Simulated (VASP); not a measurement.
# PtS2 (P-3m1) in VASP: notebook, part 2 of 2

VASP 6.6.1. Earlier steps stand in the parts before.

### Step 3. Relaxation of cell and atoms, r2SCAN

This run uses another cell than the first one, of 18.26 Å³/atom.

POSCAR reads:

```
PtS2
1.0
    3.5432000000      0.0000000000      0.0000000000
   -1.7716000000      3.0685012107      0.0000000000
    0.0000000000      0.0000000000      5.0388000000
Pt S
1 2
Direct
    0.0000000000      0.0000000000      0.0000000000
    0.3333333333      0.6666666667      0.2270000000
    0.6666666667      0.3333333333      0.7730000000
```

INCAR.step1 reads:

```
SYSTEM = PtS2
ALGO     = Normal         ! electronic algorithm
EDIFF    = 1E-5           ! SCF threshold, eV
EDIFFG   = -0.005         ! ionic threshold
ENCUT    = 550            ! plane-wave cutoff, eV
GGA      = PE             ! functional
GGA_COMPAT= .False.      
IBRION   = 2              ! ionic algorithm
ISIF     = 3              ! what is computed and relaxed
ISMEAR   = 0              ! smearing method
LASPH    = .True.         ! aspherical terms in the spheres
LCHARG   = .False.        ! write CHGCAR
LREAL    = .False.        ! projectors in reciprocal space
LWAVE    = .True.         ! write WAVECAR
NELM     = 120            ! most SCF steps
NELMIN   = 4            
NSW      = 100            ! ionic steps
PREC     = Accurate       ! precision mode
SIGMA    = 0.1            ! smearing width, eV
```

INCAR.step2 reads:

```
SYSTEM = PtS2
ALGO     = Normal         ! electronic algorithm
EDIFF    = 1E-7           ! SCF threshold, eV
EDIFFG   = -0.05          ! ionic threshold
ENCUT    = 550            ! plane-wave cutoff, eV
GGA_COMPAT= .False.      
IBRION   = 2              ! ionic algorithm
ISIF     = 3              ! what is computed and relaxed
ISMEAR   = 0              ! smearing method
ISTART   = 1            
LASPH    = .True.         ! aspherical terms in the spheres
LCHARG   = .False.        ! write CHGCAR
LMIXTAU  = .True.       
LREAL    = .False.        ! projectors in reciprocal space
LWAVE    = .False.        ! write WAVECAR
METAGGA  = R2SCAN         ! meta-GGA
NELM     = 120            ! most SCF steps
NELMIN   = 4            
NSW      = 100            ! ionic steps
PREC     = Accurate       ! precision mode
SIGMA    = 0.1            ! smearing width, eV
```

KPOINTS reads:

```
k-points
0
Gamma
  6 6 4
  0 0 0
```

Potentials or basis: VASP PAW PBE potentials, release 64 (Pt, S).

Launch:

```console
$ cat potpaw_PBE.64/Pt/POTCAR potpaw_PBE.64/S/POTCAR > POTCAR
$ cp INCAR.step1 INCAR
$ mpirun -np 1 vasp_std > vasp.out
$ cp INCAR.step2 INCAR
$ mpirun -np 1 vasp_std > vasp.out
```

OUTCAR:

```text
SYSTEM = PtS2
   EDIFF = 1E-7
   EDIFFG = -0.05
   ENCUT = 550
   IBRION = 2
   ISIF = 3
   ISMEAR = 0
   ISTART = 1
   LASPH = .True.
   LREAL = .False.
   METAGGA = R2SCAN
   NELM = 120
   NELMIN = 4
   NSW = 100
   PREC = Accurate

 ion  position               nearest neighbor table
   1  0.000  0.000  0.000-   2 2.34   3 2.34   3 2.34   2 2.34   3 2.34   2 2.34
   2  0.333  0.667  0.227-   1 2.34   1 2.34   1 2.34
   3  0.667  0.333  0.773-   1 2.34   1 2.34   1 2.34

  LATTYP: Found a hexagonal cell.
 ALAT       =     3.5432000000
 C/A-ratio  =     1.4221043125

  Lattice vectors:

 A1 = (   3.5432000000,   0.0000000000,   0.0000000000)
 A2 = (  -1.7716000000,   3.0685012107,   0.0000000000)
 A3 = (   0.0000000000,   0.0000000000,   5.0388000000)

Analysis of symmetry for initial positions (statically):
=====================================================================
 Subroutine PRICEL returns:
 Original cell was already a primitive cell.

 Routine SETGRP: Setting up the symmetry group for a
 hexagonal supercell.

 Subroutine GETGRP returns: Found 12 space group operations
 (whereof 12 operations were pure point group operations)
 out of a pool of 24 trial point group operations.

The static configuration has the point symmetry D_3d.

Analysis of symmetry for dynamics (positions and initial velocities):
=====================================================================
 Subroutine PRICEL returns:
 Original cell was already a primitive cell.

 Routine SETGRP: Setting up the symmetry group for a
 hexagonal supercell.

 Subroutine GETGRP returns: Found 12 space group operations
 (whereof 12 operations were pure point group operations)
 out of a pool of 24 trial point group operations.

The dynamic configuration has the point symmetry D_3d.

 Subroutine INISYM returns: Found 12 space group operations
[... 123 lines left out ...]
   METAGGA = R2SCAN    functional components
   LHFCALC =     F    Hartree Fock is set to
   AEXX    =    0.0000 exact exchange contribution
   IVDW    =     0    specifies the selected vdW correction
   LEPSILON=     F    determine dielectric tensor
   LRPA    =     F    only Hartree local field effects (RPA)
 conjugate gradient relaxation of ions
 non-spin polarized calculation
 Gauss-broadening in eV      SIGMA  =   0.10
  energy-cutoff  :      550.00
  volume of cell :       54.78
 maximum number of plane-waves:      1651
 NGX is ok and might be reduce to    28

--------------------------------------- Ionic step        1  -------------------------------------------

 number of electron      22.0000001 magnetization

 Free energy of the ion-electron system (eV)
  ---------------------------------------------------
  ext. energy  EPLUGINS =         0.00000000
  ---------------------------------------------------
  free energy    TOTEN  =       -68.73809164 eV

  energy without entropy =      -68.73809164  energy(sigma->0) =      -68.73809164

------------------------ aborting loop because EDIFF is reached ----------------------------------------

  FORCE on cell =-STRESS in cart. coord.  units (eV):
  Direction    XX          YY          ZZ          XY          YZ          ZX
  --------------------------------------------------------------------------------------
  -------------------------------------------------------------------------------------
  Total        3.1435217      3.1435217      3.2330933      0.0000000     -0.0000000     -0.0000000
  in kB       91.9343823     91.9343823     94.5539613      0.0000000     -0.0000000     -0.0000000
  external PRESSURE =      92.8075753 kB  Pullay stress =       0.0000000 kB
[... 92 lines left out ...]
  FREE ENERGIE OF THE ION-ELECTRON SYSTEM (eV)
  ---------------------------------------------------
  free  energy   TOTEN  =       -68.8419786230 eV

  energy  without entropy=      -68.8419786230  energy(sigma->0) =      -68.84197862

[... ionic steps 4 to 13 ...]

--------------------------------------- Ionic step       14  -------------------------------------------

 number of electron      22.0000000 magnetization

------------------------ aborting loop because EDIFF is reached ----------------------------------------
[... 69 lines left out ...]
--------------------------------------- Ionic step       16  -------------------------------------------

 number of electron      21.9999998 magnetization

 Free energy of the ion-electron system (eV)
  ---------------------------------------------------
  ext. energy  EPLUGINS =         0.00000000
  ---------------------------------------------------
  free energy    TOTEN  =       -68.86973787 eV

  energy without entropy =      -68.86973787  energy(sigma->0) =      -68.86973787

 E-fermi :   5.2508     XC(G=0): -10.5833

 val. band max:        4.7784041499   @ k =   0.0000   0.1667   0.2500
 cond. band min:       6.2919202957   @ k =   0.0000   0.3333   0.2500
 fundamental gap:      1.5135161458
 Fermi energy:         5.2508201996

 k-point     1 :       0.0000    0.0000    0.0000
  band No.  band energies     occupation
      1     -10.4243      2.00000
      2      -7.8532      2.00000
      3      -1.5250      2.00000
      4      -1.4892      2.00000
      5      -1.4892      2.00000
      6       1.2786      2.00000
      7       1.2786      2.00000
      8       3.1832      2.00000
      9       4.0702      2.00000
     10       4.0702      2.00000
     11       4.6089      2.00000
     12       7.6557      0.00000
     13       7.6557      0.00000
     14      10.7424      0.00000
[... 443 lines left out ...]
  FREE ENERGIE OF THE ION-ELECTRON SYSTEM (eV)
  ---------------------------------------------------
  free  energy   TOTEN  =       -68.8697378652 eV

  energy  without entropy=      -68.8697378652  energy(sigma->0) =      -68.86973787

 reached required accuracy - stopping structural energy minimisation
```

OSZICAR.step1:

```text
N       E                     dE             d eps       ncg     rms          rms(c)
DAV:   1     0.126178785232E+03    0.12618E+03   -0.10904E+04   720   0.137E+03
DAV:   2    -0.106952909860E+02   -0.13687E+03   -0.13411E+03   881   0.259E+02
DAV:   3    -0.166053104725E+02   -0.59100E+01   -0.58831E+01   958   0.576E+01
[... 260 lines left out ...]
DAV:   1    -0.154595938079E+02   -0.16038E-03   -0.12441E-02   720   0.752E-01    0.115E-01
DAV:   2    -0.154594661774E+02    0.12763E-03   -0.94665E-04   818   0.308E-01    0.463E-02
DAV:   3    -0.154594379228E+02    0.28255E-04   -0.51440E-05   923   0.754E-02    0.217E-02
DAV:   4    -0.154594272456E+02    0.10677E-04   -0.54160E-05   825   0.439E-02    0.127E-02
DAV:   5    -0.154594280435E+02   -0.79785E-06   -0.32022E-06   395   0.129E-02
  31 F= -.15459428E+02 E0= -.15459428E+02  d E =-.216111E-05
```

Wall time 39 min (1 thread of Intel Xeon 8259CL, shared host); peak memory 0.18 GiB.

What came out:

| Item | Value |
| --- | --- |
| Free energy | -68.8697 eV |
| Relaxed volume | 20.42 Å³/atom |
| Relaxed cell | a = 3.555 Å, b = 3.555 Å, c = 5.599 Å, α = 90.00°, β = 90.00°, γ = 120.00° |
| Space group after relaxing (to 0.1 Å) | P-3m1 (No. 164) |
| Energy gained by relaxing | 43.9 meV/atom |
| Ionic steps | 16 |
| Pressure after relaxing | -0.1 GPa |
| Largest force after relaxing | 0.033 eV/Å |
| Band gap on the k mesh | 1.51 eV (least direct gap 1.84 eV) |

Forces in eV/Å, atoms in the order of the input:
```
Pt   0.000  0.000  0.000
S    0.000  0.000  0.033
S    0.000  0.000 -0.033
```

Step by step:
| step | energy change (eV) | largest force (eV/Å) | pressure (GPa) | volume (Å³) |
| --- | --- | --- | --- | --- |
| 1 | 0.0000 | 1.2130 | 9.28 | 54.78 |
| 2 | 0.2107 | 1.2954 | -12.66 | 63.61 |
| 3 | -0.1039 | 0.1358 | -0.72 | 57.76 |
| 4 | -0.1040 | 0.1689 | -0.43 | 57.65 |
| 5 | -0.1172 | 0.0332 | -0.17 | 57.56 |
| 6 | -0.1213 | 0.1012 | 0.07 | 57.45 |
| 7 | -0.1213 | 0.0957 | 0.06 | 57.45 |
| 8 | -0.1223 | 0.0577 | 0.36 | 57.51 |
| 9 | -0.1235 | 0.0181 | 0.95 | 57.63 |
| 10 | -0.1236 | 0.0524 | 1.21 | 57.68 |
| 11 | -0.1238 | 0.0522 | 1.19 | 57.72 |
| 12 | -0.1244 | 0.0512 | 1.14 | 57.83 |
| 13 | -0.1256 | 0.0495 | 1.02 | 58.06 |
| 14 | -0.1275 | 0.0459 | 0.82 | 58.52 |
| 15 | -0.1302 | 0.0397 | 0.46 | 59.43 |
| 16 | -0.1316 | 0.0334 | -0.10 | 61.26 |

Final structure:
```
Pt S
1.0
     3.55453    0.00000    0.00000
    -1.77726    3.07831    0.00000
     0.00000    0.00000    5.59865
Pt S
1 2
Direct
  0.00000 0.00000 0.00000
  0.33333 0.66667 0.21915
  0.66667 0.33333 0.78085
```

Caveat: the PAW data sets were made with another functional, which shifts forces and pressure a little; spin-orbit coupling is left out, which moves the levels of the heavy elements; the relaxation stopped at a loose force limit of 0.05 eV/Å, so its end isn't a converged minimum. r2SCAN opens gaps a little over a GGA but as a rule still falls short of measured ones.
